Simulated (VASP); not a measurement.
# V (Im-3m) in VASP: a series of runs

The runs below take V through electric field gradients, with PBE.

All numbers are computed with VASP 6.6.1; they aren't measurements. Logs are shortened: lines on timing, memory, paths and dates and some standing lists are left out, and cuts for length are marked.

**1. The cell of the first run**

It takes space group Im-3m (No. 229, cubic). Conventional cell: a = 2.937 Å, b = 2.937 Å, c = 2.937 Å, α = 90.00°, β = 90.00°, γ = 90.00°. V (site symmetry m-3m) has 14 V at 2.54 to 2.94 Å within 3.4 Å.

**2. Electric field gradients, PBE, collinear spin, ferromagnetic start (12.67 Å³/atom)**

File INCAR:

```
PREC = Accurate
ENCUT = 520
EDIFF = 1E-8
ISMEAR = -1
SIGMA = 0.05
LREAL = F
LASPH = T
NELM = 150
ALGO = Normal
ISIF = 2
LWAVE = F
LCHARG = F
ISPIN = 2
MAGMOM = 1.5
LORBIT = 11
LMAXMIX = 4
GGA = PE
LEFG = T
NBANDS = 16
```

File KPOINTS:

```
Automatic mesh
0
Gamma
  16 16 16
```

File POSCAR:

```
V
1.0
   -1.4685292584      1.4685292584      1.4685292584
    1.4685292584     -1.4685292584      1.4685292584
    1.4685292584      1.4685292584     -1.4685292584
V
1
Direct
    0.0000000000      0.0000000000      0.0000000000
```

Potentials or basis: VASP PAW PBE potentials, release 64 (V_sv).

On the command line:

```bash
$ cat potpaw_PBE.64/V_sv/POTCAR > POTCAR
$ mpirun -np 1 vasp_std > vasp.out
```

OUTCAR:

```text
PREC = Accurate
   ENCUT = 520
   EDIFF = 1E-8
   ISMEAR = -1
   LREAL = F
   LASPH = T
   NELM = 150
   ISIF = 2
   ISPIN = 2
   LORBIT = 11
   GGA = PE

 ion  position               nearest neighbor table
   1  0.000  0.000  0.000-

  LATTYP: Found a body centered cubic cell.
 ALAT       =     2.9370585168

  Lattice vectors:

 A1 = (  -1.4685292584,   1.4685292584,   1.4685292584)
 A2 = (   1.4685292584,  -1.4685292584,   1.4685292584)
 A3 = (   1.4685292584,   1.4685292584,  -1.4685292584)

Analysis of symmetry for initial positions (statically):
=====================================================================
 Subroutine PRICEL returns:
 Original cell was already a primitive cell.

 Routine SETGRP: Setting up the symmetry group for a
 body centered cubic supercell.

 Subroutine GETGRP returns: Found 48 space group operations
 (whereof 48 operations were pure point group operations)
 out of a pool of 48 trial point group operations.

The static configuration has the point symmetry O_h .

Analysis of symmetry for dynamics (positions and initial velocities):
=====================================================================
 Subroutine PRICEL returns:
 Original cell was already a primitive cell.

 Routine SETGRP: Setting up the symmetry group for a
 body centered cubic supercell.

 Subroutine GETGRP returns: Found 48 space group operations
 (whereof 48 operations were pure point group operations)
 out of a pool of 48 trial point group operations.

The dynamic configuration has the point symmetry O_h .

Analysis of structural, dynamic, and magnetic symmetry:
=====================================================================
 Subroutine PRICEL returns:
 Original cell was already a primitive cell.

 Routine SETGRP: Setting up the symmetry group for a
 body centered cubic supercell.

 Subroutine GETGRP returns: Found 48 space group operations
 (whereof 48 operations were pure point group operations)
 out of a pool of 48 trial point group operations.

The overall configuration has the point symmetry O_h .

 Subroutine INISYM returns: Found 48 space group operations
 (whereof 48 operations are pure point group operations),
 and found     1 'primitive' translations

----------------------------------------------------------------------------------------

                                     Primitive cell

  volume of cell :      12.6680

  direct lattice vectors                    reciprocal lattice vectors
    -1.468529258  1.468529258  1.468529258     0.000000000  0.340476703  0.340476703
     1.468529258 -1.468529258  1.468529258     0.340476703  0.000000000  0.340476703
     1.468529258  1.468529258 -1.468529258     0.340476703  0.340476703  0.000000000

  length of vectors
     2.543567288  2.543567288  2.543567288     0.481506771  0.481506771  0.481506771

  position of ions in fractional coordinates (direct lattice)
     0.000000000  0.000000000  0.000000000

  ion indices of the primitive-cell ions
   primitive index   ion index
                 1           1

----------------------------------------------------------------------------------------

 KPOINTS: Automatic mesh

Automatic generation of k-mesh.
 Grid dimensions read from file:
 generate k-points for:   16   16   16

 Generating k-lattice:

  Cartesian coordinates                     Fractional coordinates (reciprocal lattice)
     0.000000000  0.021279794  0.021279794     0.062500000  0.000000000  0.000000000
     0.021279794  0.000000000  0.021279794     0.000000000  0.062500000  0.000000000
     0.021279794  0.021279794  0.000000000     0.000000000  0.000000000  0.062500000

  Length of vectors
[... 44 lines left out ...]
   NGXF,Y,Z  is equivalent  to a cutoff of  26.14, 26.14, 26.14 a.u.
 SYSTEM =  unknown system
   PREC   = accura    normal or accurate (medium, high low for compatibility)
   ISTART =      0    job   : 0-new  1-cont  2-samecut
   ICHARG =      2    charge: 1-file 2-atom 10-const
   ISPIN  =      2    spin polarized calculation?
   LNONCOLLINEAR =      F non collinear calculations
   LSORBIT =      F    spin-orbit coupling
   LASPH  =      T    aspherical Exc in radial PAW
   ENCUT  =  520.0 eV  38.22 Ry    6.18 a.u.   4.73  4.73  4.73*2*pi/ulx,y,z
   NELM   =    150;   NELMIN=  2; NELMDL= -5     # of ELM steps
   EDIFF  = 0.1E-07   stopping-criterion for ELM
   LREAL  =      F    real-space projection
   EDIFFG = 0.1E-06   stopping-criterion for IOM
   NSW    =      0    number of steps for IOM
   IBRION =     -1    ionic relax: 0-MD 1-quasi-New 2-CG
   NFREE  =      0    steps in history (QN), initial steepest desc. (CG)
   ISIF   =      2    stress and relaxation
   ISYM   =      2    0-nonsym 1-usesym 2-fastsym
   POTIM  = 0.5000    time-step for ionic-motion
   TEBEG  =    0.0;   TEEND  =   0.0 temperature during run
   PSTRESS=    0.0 pullay stress
   NELECT =      13.0000    total number of electrons
   NUPDOWN=      -1.0000    fix difference up-down
   EMIN   =  10.00;   EMAX   =-10.00  energy-range for DOS
   EFERMI =   0.00;   METHOD = LEGACY
   ISMEAR =    -1;   SIGMA  =   0.05  broadening in eV -4-tet -1-fermi 0-gaus
   EFERMI_NEDOS =   21; number of points for ismear=-14 and -15
   IALGO  =     38    algorithm
   IMIX   =      4    mixing-type and parameters
     AMIX     =   0.40;   BMIX     =  1.00
     AMIX_MAG =   1.60;   BMIX_MAG =  1.00
  volume/ion in A,a.u.               =      12.67        85.49
  Fermi-wavevector in a.u.,A,eV,Ry     =   1.651277  3.120462 37.099234  2.726717
  Thomas-Fermi vector in A             =   2.740084
   LORBIT       =     11    0 simple, 1 ext, 2 COOP (PROOUT), +10 PAW based schemes
   GGA     = PE    functional components
   LHFCALC =     F    Hartree Fock is set to
   AEXX    =    0.0000 exact exchange contribution
   IVDW    =     0    specifies the selected vdW correction
   LEPSILON=     F    determine dielectric tensor
   LRPA    =     F    only Hartree local field effects (RPA)
 spin polarized calculation
  energy-cutoff  :      520.00
  volume of cell :       12.67
 maximum number of plane-waves:       370
   NGX =  9   NGY =  9   NGZ =  9

 number of electron      13.0000010 magnetization       0.0000006

 Free energy of the ion-electron system (eV)
  ---------------------------------------------------
  ext. energy  EPLUGINS =         0.00000000
  ---------------------------------------------------
  free energy    TOTEN  =        -8.96559223 eV

  energy without entropy =       -8.95035132  energy(sigma->0) =       -8.95797178

 E-fermi :  10.5023     XC(G=0): -13.2405

 val. band max:       10.4967705808   @ k =   0.1250   0.0625   0.0000
 cond. band min:      10.5319749520   @ k =  -0.4375  -0.4375   0.1875
 fundamental gap:      0.0352043711
 Fermi energy:        10.5022581046

 spin component 1

 k-point     1 :       0.0000    0.0000    0.0000
  band No.  band energies     occupation
      1     -53.1569      1.00000
      2     -26.3481      1.00000
      3     -26.3481      1.00000
      4     -26.3481      1.00000
      5       3.7823      1.00000
      6      10.9169      0.00025
[... 435 lines left out ...]
      5       7.7595      1.00000
      6       9.4346      1.00000
[... 8 lines left out ...]
     15      38.7515      0.00000
     16      42.8201      0.00000

 [... further k-points ...]

 spin component 2

 k-point     1 :       0.0000    0.0000    0.0000
  band No.  band energies     occupation
      1     -53.1569      1.00000
      2     -26.3481      1.00000
      3     -26.3481      1.00000
      4     -26.3481      1.00000
      5       3.7823      1.00000
      6      10.9169      0.00025
[... 435 lines left out ...]
      5       7.7595      1.00000
      6       9.4346      1.00000
[... 8 lines left out ...]
     15      38.7515      0.00000
     16      42.8201      0.00000

 [... further k-points ...]

------------------------ aborting loop because EDIFF is reached ----------------------------------------

  FORCE on cell =-STRESS in cart. coord.  units (eV):
  Direction    XX          YY          ZZ          XY          YZ          ZX
  --------------------------------------------------------------------------------------
  -------------------------------------------------------------------------------------
  Total        1.0047102      1.0047102      1.0047102      0.0000000      0.0000000      0.0000000
  in kB      127.0701618    127.0701618    127.0701618      0.0000000      0.0000000      0.0000000
  external PRESSURE =     127.0701618 kB  Pullay stress =       0.0000000 kB

 VOLUME and BASIS-vectors are now :
 -----------------------------------------------------------------------------
  energy-cutoff  :      520.00
  volume of cell :       12.67
      direct lattice vectors                 reciprocal lattice vectors
    -1.468529258  1.468529258  1.468529258     0.000000000  0.340476703  0.340476703
     1.468529258 -1.468529258  1.468529258     0.340476703  0.000000000  0.340476703
     1.468529258  1.468529258 -1.468529258     0.340476703  0.340476703  0.000000000

 POSITION                                       TOTAL-FORCE (eV/Angst)
 -----------------------------------------------------------------------------------
      0.00000      0.00000      0.00000        -0.000000      0.000000     -0.000000
 -----------------------------------------------------------------------------------
    total drift:                                0.000000     -0.000000      0.000000

  FREE ENERGIE OF THE ION-ELECTRON SYSTEM (eV)
  ---------------------------------------------------
  free  energy   TOTEN  =        -8.9655922318 eV

  energy  without entropy=       -8.9503513189  energy(sigma->0) =       -8.95797178

 Electric field gradients (V/A^2)
---------------------------------------------------------------------
 ion       V_xx      V_yy      V_zz      V_xy      V_xz      V_yz
---------------------------------------------------------------------
   1      -0.000    -0.000    -0.000     0.000     0.000     0.000
---------------------------------------------------------------------

 Electric field gradients after diagonalization (V/A^2)
 (convention: |V_zz| > |V_xx| > |V_yy|)
----------------------------------------------------------------------
 ion       V_xx      V_yy      V_zz     asymmetry (V_yy - V_xx)/ V_zz
----------------------------------------------------------------------
   1      -0.000    -0.000     0.001       0.000
----------------------------------------------------------------------

           NMR quadrupolar parameters

 Cq : quadrupolar parameter    Cq=e*Q*V_zz/h
 eta: asymmetry parameters     (V_yy - V_xx)/ V_zz
 Q  : nuclear electric quadrupole moment in mb (millibarn)
----------------------------------------------------------------------
 ion       Cq(MHz)       eta       Q (mb)
----------------------------------------------------------------------
   1       0.000       0.000       1.000
----------------------------------------------------------------------

 total charge

# of ion       s       p       d       tot
------------------------------------------
    1        2.360   6.242   3.163  11.765

 magnetization (x)

# of ion       s       p       d       tot
------------------------------------------
    1        0.000   0.000   0.000   0.000
```

It took 51 s on 1 thread of AMD EPYC 7R13, shared host; peak memory 0.16 GiB.

What came out:

```
Free energy                                           : -8.9656 eV
Pressure                                              : 12.7 GPa
Net moment                                            : 0.00 μB per cell
Largest electric field gradient by atom               : under 0.05 V/Å² on every atom
Valence electrons inside the program's atomic spheres : V 11.77
```

Caveat: the cell stands under pressure; the moments typed at the start vanished in this run.

(Part 1 of 3 ends here.)
